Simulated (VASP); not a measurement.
Set up this calculation in VASP 6.6.1, as the native input.

```yaml
Task: single point
Functional: r2SCAN
Potentials_or_basis: VASP PAW PBE potentials, release 64 (Ge_d)
Cutoff: 550 eV
k_mesh: 9 × 7 × 16
Occupations: gaussian, width 0.02 eV
Spin: no spin polarisation
Dipole_correction: no
Further_INCAR_settings: ALGO = Normal; EDIFF = 1e-06; NBANDS = 21
```

The system is Ge.

```
Ge
1.0
     3.87390    0.00000   -0.00014
     0.00000    5.47852   -0.00029
     1.93687   -2.73937    2.04136
Ge
2
Direct
  0.00003 0.00380 0.99997
  0.49997 0.74620 0.00003
```

The input as run:

POSCAR

```
Ge
1.0
    3.8738995418     -0.0000000037     -0.0001392912
   -0.0000000053      5.4785212670     -0.0002943835
    1.9368745143     -2.7393731049      2.0413615280
Ge
2
Direct
    0.0000311601      0.0037957579     -0.0000321311
    0.4999688399      0.7462042421      0.0000321311
```

INCAR.step1

```
PREC = Accurate
ENCUT = 550
ISMEAR = 0
SIGMA = 0.02
LREAL = F
LASPH = T
NELM = 120
NBANDS = 21
GGA = PE
ALGO = Normal
EDIFF = 1E-5
LWAVE = T
LCHARG = F
GGA_COMPAT = F
```

INCAR.step2

```
PREC = Accurate
ENCUT = 550
EDIFF = 1E-6
ISMEAR = 0
SIGMA = 0.02
LREAL = F
LASPH = T
NELM = 120
ALGO = Normal
ISIF = 2
LWAVE = F
LCHARG = F
METAGGA = R2SCAN
LMIXTAU = T
NBANDS = 21
ISTART = 1
GGA_COMPAT = F
```

KPOINTS

```
Automatic mesh
0
Gamma
  9 7 16
```

Potentials or basis: VASP PAW PBE potentials, release 64 (Ge_d).

Launch:

```console
$ cat potpaw_PBE.64/Ge_d/POTCAR > POTCAR
$ cp INCAR.step1 INCAR
$ mpirun -np 1 vasp_std > vasp.out
$ cp INCAR.step2 INCAR
$ mpirun -np 1 vasp_std > vasp.out
```

It gave:

```json
{
 "Pressure": "4.5 GPa",
 "Largest force": "0.007 eV/Å",
 "Band gap on the k mesh": "0.09 eV (least direct gap 0.48 eV)"
}
```

Caveat: the stress differs along the axes, from 0 to 8 GPa; the PAW data sets were made with another functional, which shifts forces and pressure a little.

It took 34 min on 1 thread of Intel Xeon 8259CL (shared host), peak memory 0.5 GiB.
